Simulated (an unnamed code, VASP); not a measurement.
# One calculation of MnO2, two programs

```xyz
6
Lattice="2.8550 0.0000 0.0000 -1.4275 2.4725 0.0000 0.0000 0.0000 10.2217" Properties=species:S:1:pos:R:3 pbc="T T T"
Mn    0.0000    0.0000    5.1109
Mn    0.0000    0.0000    0.0000
O     1.4275    0.8242    4.1588
O     1.4275    0.8242    0.9521
O     0.0000    1.6483    6.0630
O     0.0000    1.6483    9.2697
```

Alike in both runs: task relaxation of cell and atoms; functional PBEsol; k mesh 11 × 11 × 3; occupations fermi-dirac, width 0.05 eV; collinear spin.

```csv
,VASP,unnamed code
version,VASP 6.6.1,unnamed code
potentials or method,"VASP PAW PBE potentials, release 64 (Mn_pv, O)",unnamed-code PAW
plane-wave cutoff (eV),600,420
valence electrons in the cell,50,54
```

VASP gave:

| Item | Value |
| --- | --- |
| gap on the k mesh at the Fermi level, each at its own relaxed structure (eV) | 0.74 |
| net moment per atom (μB) | 1.00 |
| size of the moment on the site where the two differ most (μB) | 2.83 |
| relaxed volume (Å³/atom) | 12.01 |
| relaxed length of the cell vector where the two differ most in proportion (Å) | 10.303 |

Question: Which values does the unnamed code return?

Answer: gap on the k mesh at the Fermi level, each at its own relaxed structure (eV): 0.82; net moment per atom (μB): 1.00; size of the moment on the site where the two differ most (μB): 2.47; relaxed volume (Å³/atom): 12.97; relaxed length of the cell vector where the two differ most in proportion (Å): 11.143.

VASP's potentials were made for PBE, not for PBEsol. Site moments also hang on the region over which each program counts them. One of these differences is far larger than is usual between the two programs; its cause wasn't traced. VASP's potentials hold 50 valence electrons a cell and the unnamed code's 54, so a difference there can come from the potentials and not from the codes.

Noted on the unnamed code's run: odd divisions of the mesh miss points on the zone boundary, where band edges often lie, so the gap on the mesh can be too wide; the plane-wave basis is chosen anew once the cell has moved, so the energies of steps on either side of that aren't comparable.

Time and hardware:

- unnamed code: 5.1 min of wall time on 1 thread of an Intel Xeon at 2.3 GHz, started by `dft run input.yaml --threads 1 --pin off --max-ram 3584MiB --backend cpu --events-out ev --progress --plain --runs-dir out`.

Each run was timed once on a host shared with other jobs, which can slow it. The unnamed code's time covers its whole relaxation, of 25 steps. The unnamed code was a development build. These times show the scale of the cost.
